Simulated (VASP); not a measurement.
Wanted: the native input for a VASP 6.6.1 run.

- Task: single point
- Functional: r2SCAN
- Potentials or basis: VASP PAW PBE potentials, release 64 (In_d)
- Cutoff: 550 eV
- k mesh: 20 × 20 × 20
- Occupations: gaussian, width 0.1 eV
- Spin: no spin polarisation
- Dipole correction: no
- Further INCAR settings: ALGO = Normal; EDIFF = 1e-06; NBANDS = 12

The system is In.

```
In
1.0
     0.00000    2.25559    2.58132
     2.25673    0.00000    2.58132
     2.25673    2.25559    0.00000
In
1
Direct
  0.00000 0.00000 0.00000
```

One way to write it, as run:

POSCAR

```
In
1.0
    0.0000000000      2.2555928184      2.5813177805
    2.2567263993      0.0000000000      2.5813177805
    2.2567263993      2.2555928184      0.0000000000
In
1
Direct
    0.0000000000      0.0000000000      0.0000000000
```

INCAR.step1

```
  ALGO = Normal
  EDIFF = 1E-5
  ENCUT = 550
  GGA = PE
  GGA_COMPAT = F
  ISMEAR = 0
  LASPH = T
  LCHARG = F
  LREAL = F
  LWAVE = T
  NBANDS = 12
  NELM = 120
  PREC = Accurate
  SIGMA = 0.1
```

INCAR.step2

```
  ALGO = Normal
  EDIFF = 1E-6
  ENCUT = 550
  GGA_COMPAT = F
  ISIF = 2
  ISMEAR = 0
  ISTART = 1
  LASPH = T
  LCHARG = F
  LMIXTAU = T
  LREAL = F
  LWAVE = F
  METAGGA = R2SCAN
  NBANDS = 12
  NELM = 120
  PREC = Accurate
  SIGMA = 0.1
```

KPOINTS

```
k-points
0
Gamma
  20 20 20
```

Potentials or basis: VASP PAW PBE potentials, release 64 (In_d).

The run is started by

```bash
$ cat potpaw_PBE.64/In_d/POTCAR > POTCAR
$ cp INCAR.step1 INCAR
$ mpirun -np 1 vasp_std > vasp.out
$ cp INCAR.step2 INCAR
$ mpirun -np 1 vasp_std > vasp.out
```

Results of the run:

| Item | Value |
| --- | --- |
| Pressure | 0.0 GPa |
| Band gap on the k mesh | zero (an odd number of electrons rules out a gap without spin polarisation) |

Caveat: the PAW data sets were made with another functional, which shifts forces and pressure a little; spin-orbit coupling is left out, which moves the levels of the heavy elements.

Wall time 31 min on 1 thread of Oxide Virtual Turin-like Processor, on a shared host, peak memory 0.44 GiB.
